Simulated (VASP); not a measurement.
# Mn (P6_3/mmc) in VASP: notebook, part 2 of 2

VASP 6.6.1.

## Step 3: Single point, PBE+U

File INCAR:

```
SYSTEM = Mn
ALGO = Normal
EDIFF = 1E-6
ENCUT = 520
GGA = PE
ISIF = 2
ISMEAR = -5
LASPH = .TRUE.
LCHARG = .FALSE.
LDAU = .TRUE.
LDAUJ = 0
LDAUL = 2
LDAUPRINT = 1
LDAUTYPE = 2
LDAUU = 5
LMAXMIX = 4
LREAL = .FALSE.
LWAVE = .FALSE.
NBANDS = 20
NELM = 150
PREC = Accurate
SIGMA = 0.1
```

File KPOINTS:

```
k-points
0
G
  8 8 4
  0 0 0
```

File POSCAR:

```
Mn
1.0
    1.2314460000      2.1329270000      0.0000000000
   -1.2314460000      2.1329270000      0.0000000000
    0.0000000000      0.0000000000      4.6447100000
Mn
2
Direct
    0.3333300000      0.3333400000      0.2500000000
    0.6666600000      0.6666700000      0.7500000000
```

Potentials or basis: VASP PAW PBE potentials, release 64 (Mn_pv).

Run with:

```sh
cat potpaw_PBE.64/Mn_pv/POTCAR > POTCAR
mpirun -np 1 vasp_std > vasp.out
```

OUTCAR:

```text
SYSTEM = Mn
   EDIFF = 1E-6
   ENCUT = 520
   GGA = PE
   ISIF = 2
   ISMEAR = -5
   LASPH = .TRUE.
   LREAL = .FALSE.
   NELM = 150
   PREC = Accurate

 ion  position               nearest neighbor table
   1  0.333  0.333  0.250-   2 2.72   2 2.72   2 2.72   2 2.72   2 2.72   2 2.72
   2  0.667  0.667  0.750-   1 2.72   1 2.72   1 2.72   1 2.72   1 2.72   1 2.72

  LATTYP: Found a hexagonal cell.
 ALAT       =     2.4628919664
 C/A-ratio  =     1.8858764669

  Lattice vectors:

 A1 = (   1.2314460000,  -2.1329270000,   0.0000000000)
 A2 = (   1.2314460000,   2.1329270000,   0.0000000000)
 A3 = (   0.0000000000,   0.0000000000,   4.6447100000)

Analysis of symmetry for initial positions (statically):
=====================================================================
 Subroutine PRICEL returns:
 Original cell was already a primitive cell.

 Routine SETGRP: Setting up the symmetry group for a
 hexagonal supercell.

 Subroutine GETGRP returns: Found  8 space group operations
 (whereof  2 operations were pure point group operations)
 out of a pool of 24 trial point group operations.

The static configuration has the point symmetry C_2 .
 The point group associated with its full space group is D_2h.

Analysis of symmetry for dynamics (positions and initial velocities):
=====================================================================
 Subroutine PRICEL returns:
 Original cell was already a primitive cell.

 Routine SETGRP: Setting up the symmetry group for a
 hexagonal supercell.

 Subroutine GETGRP returns: Found  8 space group operations
 (whereof  2 operations were pure point group operations)
 out of a pool of 24 trial point group operations.

The dynamic configuration has the point symmetry C_2 .
 The point group associated with its full space group is D_2h.

 Subroutine INISYM returns: Found  8 space group operations
 (whereof  2 operations are pure point group operations),
 and found     1 'primitive' translations

----------------------------------------------------------------------------------------

                                     Primitive cell

  volume of cell :      24.3994

  direct lattice vectors                    reciprocal lattice vectors
     1.231446000  2.132927000  0.000000000     0.406026736  0.234419650  0.000000000
    -1.231446000  2.132927000  0.000000000    -0.406026736  0.234419650  0.000000000
     0.000000000  0.000000000  4.644710000     0.000000000  0.000000000  0.215298695

  length of vectors
     2.462891966  2.462891966  4.644710000     0.468839293  0.468839293  0.215298695

  position of ions in fractional coordinates (direct lattice)
     0.333330000  0.333340000  0.250000000
[... 146 lines left out ...]
  o =  0.2509  v =  0.0000  0.0000  0.0000 -1.0000 -0.0000  0.0000  0.0000  0.0000  0.0000  0.0000      0.0000  0.0000  0.0000  0.0000  0.0000  0.0000  0.0000  0.0000  0.0000  0.0000
  o =  0.2509  v =  0.0000  0.0000  0.0000  0.0000  0.0000  0.0000  0.0000  0.0000 -1.0000 -0.0000      0.0000  0.0000  0.0000  0.0000  0.0000  0.0000  0.0000  0.0000  0.0000  0.0000
  o =  0.6433  v =  1.0000  0.0000  0.0000  0.0000  0.0000  0.0000  0.0000  0.0000  0.0000  0.0000      0.0000  0.0000  0.0000  0.0000  0.0000  0.0000  0.0000  0.0000  0.0000  0.0000
  o =  0.6433  v =  0.0000  0.0000  0.0000  0.0000  0.0000  1.0000  0.0000  0.0000  0.0000  0.0000      0.0000  0.0000  0.0000  0.0000  0.0000  0.0000  0.0000  0.0000  0.0000  0.0000
  o =  0.6435  v =  0.0000  0.0000  0.0000  0.0000  0.0000  0.0000 -0.0000 -0.0006 -0.0000  1.0000      0.0000  0.0000  0.0000  0.0000  0.0000  0.0000  0.0000  0.0000  0.0000  0.0000
  o =  0.6435  v =  0.0000 -0.0000 -0.0006 -0.0000  1.0000  0.0000  0.0000  0.0000  0.0000  0.0000      0.0000  0.0000  0.0000  0.0000  0.0000  0.0000  0.0000  0.0000  0.0000  0.0000
  o =  0.7600  v =  0.0000  0.0000  0.0000  0.0000  0.0000  0.0000 -0.0000 -1.0000 -0.0000 -0.0006      0.0000  0.0000  0.0000  0.0000  0.0000  0.0000  0.0000  0.0000  0.0000  0.0000
  o =  0.7600  v =  0.0000 -0.0000 -1.0000 -0.0000 -0.0006  0.0000  0.0000  0.0000  0.0000  0.0000      0.0000  0.0000  0.0000  0.0000  0.0000  0.0000  0.0000  0.0000  0.0000  0.0000

atom =   2  type =  1  l = 2

 onsite density matrix

spin component  1

  0.6433  0.0000 -0.0000  0.0000  0.0000
  0.0000  0.2507 -0.0000 -0.0000 -0.0000
 -0.0000 -0.0000  0.7600  0.0000  0.0001
  0.0000 -0.0000  0.0000  0.2509  0.0000
  0.0000 -0.0000  0.0001  0.0000  0.6435

spin component  2

  0.6433  0.0000 -0.0000  0.0000  0.0000
  0.0000  0.2507 -0.0000 -0.0000 -0.0000
 -0.0000 -0.0000  0.7600  0.0000  0.0001
  0.0000 -0.0000  0.0000  0.2509  0.0000
  0.0000 -0.0000  0.0001  0.0000  0.6435

 occupancies and eigenvectors

  o =  0.2507  v =  0.0000 -1.0000  0.0000 -0.0000 -0.0000  0.0000  0.0000  0.0000  0.0000  0.0000      0.0000  0.0000  0.0000  0.0000  0.0000  0.0000  0.0000  0.0000  0.0000  0.0000
  o =  0.2507  v =  0.0000  0.0000  0.0000  0.0000  0.0000  0.0000 -1.0000  0.0000 -0.0000 -0.0000      0.0000  0.0000  0.0000  0.0000  0.0000  0.0000  0.0000  0.0000  0.0000  0.0000
  o =  0.2509  v =  0.0000  0.0000  0.0000 -1.0000 -0.0000  0.0000  0.0000  0.0000  0.0000  0.0000      0.0000  0.0000  0.0000  0.0000  0.0000  0.0000  0.0000  0.0000  0.0000  0.0000
  o =  0.2509  v =  0.0000  0.0000  0.0000  0.0000  0.0000  0.0000  0.0000  0.0000 -1.0000 -0.0000      0.0000  0.0000  0.0000  0.0000  0.0000  0.0000  0.0000  0.0000  0.0000  0.0000
  o =  0.6433  v =  1.0000  0.0000  0.0000  0.0000  0.0000  0.0000  0.0000  0.0000  0.0000  0.0000      0.0000  0.0000  0.0000  0.0000  0.0000  0.0000  0.0000  0.0000  0.0000  0.0000
  o =  0.6433  v =  0.0000  0.0000  0.0000  0.0000  0.0000  1.0000  0.0000  0.0000  0.0000  0.0000      0.0000  0.0000  0.0000  0.0000  0.0000  0.0000  0.0000  0.0000  0.0000  0.0000
  o =  0.6435  v =  0.0000  0.0000  0.0000  0.0000  0.0000  0.0000 -0.0000 -0.0006 -0.0000  1.0000      0.0000  0.0000  0.0000  0.0000  0.0000  0.0000  0.0000  0.0000  0.0000  0.0000
  o =  0.6435  v =  0.0000 -0.0000 -0.0006 -0.0000  1.0000  0.0000  0.0000  0.0000  0.0000  0.0000      0.0000  0.0000  0.0000  0.0000  0.0000  0.0000  0.0000  0.0000  0.0000  0.0000
  o =  0.7600  v =  0.0000  0.0000  0.0000  0.0000  0.0000  0.0000 -0.0000 -1.0000 -0.0000 -0.0006      0.0000  0.0000  0.0000  0.0000  0.0000  0.0000  0.0000  0.0000  0.0000  0.0000
  o =  0.7600  v =  0.0000 -0.0000 -1.0000 -0.0000 -0.0006  0.0000  0.0000  0.0000  0.0000  0.0000      0.0000  0.0000  0.0000  0.0000  0.0000  0.0000  0.0000  0.0000  0.0000  0.0000

 number of electron      26.0000010 magnetization

 Free energy of the ion-electron system (eV)
  ---------------------------------------------------
  ext. energy  EPLUGINS =         0.00000000
  ---------------------------------------------------
  free energy    TOTEN  =        -5.34678991 eV

  energy without entropy =       -5.34678991  energy(sigma->0) =       -5.34678991

 E-fermi :   9.2991     XC(G=0): -13.2281

 val. band max:        9.5310472093   @ k =   0.5000   0.5000   0.2500
 cond. band min:       9.0312242469   @ k =   0.3750  -0.3750   0.0000
 fundamental gap:     -0.4998229624
 Fermi energy:         9.2991349075

 k-point     1 :       0.0000    0.0000    0.0000
  band No.  band energies     occupation
      1     -39.5386      2.00000
      2     -39.2121      2.00000
      3     -38.4373      2.00000
      4     -38.4372      2.00000
      5     -38.4091      2.00000
      6     -38.4090      2.00000
[... 541 lines left out ...]
     19      16.6607      0.00000
     20      25.3595      0.00000

 [... further k-points ...]

------------------------ aborting loop because EDIFF is reached ----------------------------------------

  FORCE on cell =-STRESS in cart. coord.  units (eV):
  Direction    XX          YY          ZZ          XY          YZ          ZX
  --------------------------------------------------------------------------------------
  -------------------------------------------------------------------------------------
  Total       -1.1136009     -1.1138275     -1.7430028     -0.0000000      0.0000000      0.0000000
  in kB      -73.1240453    -73.1389241   -114.4534010     -0.0000000      0.0000000      0.0000000
  external PRESSURE =     -86.9054568 kB  Pullay stress =       0.0000000 kB

 VOLUME and BASIS-vectors are now :
 -----------------------------------------------------------------------------
  energy-cutoff  :      520.00
  volume of cell :       24.40
      direct lattice vectors                 reciprocal lattice vectors
     1.231446000  2.132927000  0.000000000     0.406026736  0.234419650  0.000000000
    -1.231446000  2.132927000  0.000000000    -0.406026736  0.234419650  0.000000000
     0.000000000  0.000000000  4.644710000     0.000000000  0.000000000  0.215298695

 POSITION                                       TOTAL-FORCE (eV/Angst)
 -----------------------------------------------------------------------------------
     -0.00001      1.42196      1.16118         0.000000     -0.000512      0.000000
     -0.00001      2.84390      3.48353         0.000000      0.000512     -0.000000
 -----------------------------------------------------------------------------------
    total drift:                               -0.000001      0.000000     -0.000000

  FREE ENERGIE OF THE ION-ELECTRON SYSTEM (eV)
  ---------------------------------------------------
  free  energy   TOTEN  =        -5.3467899086 eV

  energy  without entropy=       -5.3467899086  energy(sigma->0) =       -5.34678991
```

Run time: 53 s. Hardware: 1 thread of AMD EPYC 7R43 (Zen 3), shared host; peak memory 0.11 GiB.

What came out:

* Free energy: -5.3468 eV
* Pressure: -8.7 GPa
* Band gap on the k mesh: zero (band 13 reaches 10.34 eV, above the bottom of band 14 at 7.79 eV)

Eigenvalues of the final occupation matrices:
```
    site  spin  trace               eigenvalues
site 1 d     1   2.55  0.25 0.25 0.64 0.64 0.76
site 1 d     2   2.55  0.25 0.25 0.64 0.64 0.76
site 2 d     1   2.55  0.25 0.25 0.64 0.64 0.76
site 2 d     2   2.55  0.25 0.25 0.64 0.64 0.76
```

Caveat: the k points lie up to 0.37 Å⁻¹ apart; the run has no spin polarisation; U without spin polarisation on a metal has little footing; the U is typed as a test and isn't derived for this compound; tetrahedron occupations give inexact forces and stress in metals.

## Step 4: Single point, PBE+U

Changes to INCAR since step 3:

```diff
@@ -3,4 +3,5 @@
 EDIFF = 1E-6
-ENCUT = 520
+ENCUT = 600
 GGA = PE
+GGA_COMPAT = .FALSE.
 ISIF = 2
@@ -18,4 +19,4 @@
 LWAVE = .FALSE.
-NBANDS = 20
-NELM = 150
+NBANDS = 22
+NELM = 200
 PREC = Accurate
```

KPOINTS is that of step 3.

POSCAR is that of step 3.

Potentials or basis: VASP PAW PBE potentials, release 64 (Mn_sv).

Run with:

```sh
cat potpaw_PBE.64/Mn_sv/POTCAR > POTCAR
mpirun -np 1 vasp_std > vasp.out
```

Wall time 55 s (1 thread of Intel Xeon Platinum 8259CL at 2.50GHz (Skylake/Cascade Lake), shared host); peak memory 0.16 GiB.

The run converged. Its results:

| Property | Result |
| --- | --- |
| Free energy | -5.4292 eV |
| Pressure | -16.5 GPa |
| Band gap on the k mesh | zero (band 15 reaches 13.22 eV, above the bottom of band 16 at 11.02 eV) |

Forces in eV/Å, atoms in the order of the input:
```
Mn   0.000 -0.003  0.000
Mn   0.000  0.003  0.000
```

Stress tensor (GPa, compression positive):
```
-12.16   0.00   0.00
  0.00 -12.15   0.00
  0.00   0.00 -25.24
```

Levels at points of the mesh, in eV from the Fermi level:
```tsv
k point	band 11	band 12	band 13	band 14	band 15	band 16	band 17	band 18	band 19	band 20
(0.00, 0.00, 0.00)	-3.16	-1.60	-1.41	-1.41	-1.20	-1.20	1.08	1.09	1.83	1.83
(0.50, 0.00, 0.00)	-3.08	-2.05	-1.68	-1.12	0.09	1.32	1.39	1.80	2.21	4.32
(0.50, 0.50, 0.00)	-3.08	-2.05	-1.68	-1.12	0.08	1.32	1.39	1.80	2.21	4.32
(0.00, 0.00, 0.50)	-3.27	-3.27	-1.34	-1.34	-1.34	-1.34	1.50	1.50	1.51	1.51
(0.50, 0.00, 0.50)	-3.12	-3.12	-0.18	-0.18	0.86	0.86	1.36	1.36	2.23	2.23
(0.50, 0.50, 0.50)	-3.12	-3.12	-0.18	-0.18	0.86	0.86	1.36	1.36	2.23	2.23
```

Eigenvalues of the final occupation matrices:
```
    site  spin  trace               eigenvalues
site 1 d     1   2.33  0.26 0.26 0.57 0.57 0.67
site 1 d     2   2.33  0.26 0.26 0.57 0.57 0.67
site 2 d     1   2.33  0.26 0.26 0.57 0.57 0.67
site 2 d     2   2.33  0.26 0.26 0.57 0.57 0.67
```

Caveat: the k points lie up to 0.37 Å⁻¹ apart; the run has no spin polarisation; U without spin polarisation on a metal has little footing; the U is typed as a test and isn't derived for this compound; tetrahedron occupations give inexact forces and stress in metals.

## Step 5: Overview

| level | potentials or basis | U | cutoff (eV) | second run | gap on the mesh (eV) | pressure (GPa) |
| --- | --- | --- | --- | --- | --- | --- |
| PBE | VASP PAW PBE potentials, release 64 (Mn_pv) | - | 520 | - | none | -22.6 |
| PBE+U | VASP PAW PBE potentials, release 64 (Mn_pv) | Mn d U = 5.0 eV | 520 | - | none | -8.7 |
| PBE+U | VASP PAW PBE potentials, release 64 (Mn_sv) | Mn d U = 5.0 eV | 600 | valence_matched | none | -16.5 |

Alike in all rows: task single point; no spin polarisation; cell as given; k mesh 8 × 8 × 4; smearing tetrahedron.

Caveats: all runs use coarse meshes; the run has no spin polarisation; tetrahedron occupations give inexact forces and stress in metals; U without spin polarisation on a metal has little footing (some runs); the U is typed as a test and isn't derived for this compound (some runs).

Total energies depend on the potentials used, so only differences within one code and one set of settings carry meaning.
